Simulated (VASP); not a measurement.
A run of VASP 6.6.1:

Contents of INCAR:

```
ALGO = Normal ; EDIFF = 1E-6
ENCUT = 520 ; GGA = CA
ISIF = 2 ; ISMEAR = 0
LASPH = T ; LCHARG = F
LREAL = F ; LWAVE = F
NBANDS = 12 ; NELM = 60
PREC = Accurate ; SIGMA = 0.15
```

The input KPOINTS:

```
k-points
0
Gamma
  15 15 8
```

The input POSCAR:

```
N
1.0
    3.3386815177      0.0000000000      0.0000000000
   -1.6693407588      2.8913830094      0.0000000000
    0.0000000000      0.0000000000      5.6544000000
N
2
Direct
    0.3333333333      0.6666666667      0.2500000000
    0.6666666667      0.3333333333      0.7500000000
```

Potentials or basis: VASP PAW LDA potentials, release 64 (N).

Command:

```bash
$ cat potpaw_LDA.64/N/POTCAR > POTCAR
$ mpirun -np 1 vasp_std > vasp.out
```

Hardware: 1 thread of Intel(R) Xeon(R) Platinum 8488C (Sapphire Rapids) (shared host).

Task: How long does it take, and how much memory?

Result: Wall time 32 s on 1 thread of Intel(R) Xeon(R) Platinum 8488C (Sapphire Rapids), with other jobs on the host, peak memory 0.19 GiB. Counts: scf iterations 11, k points 135.
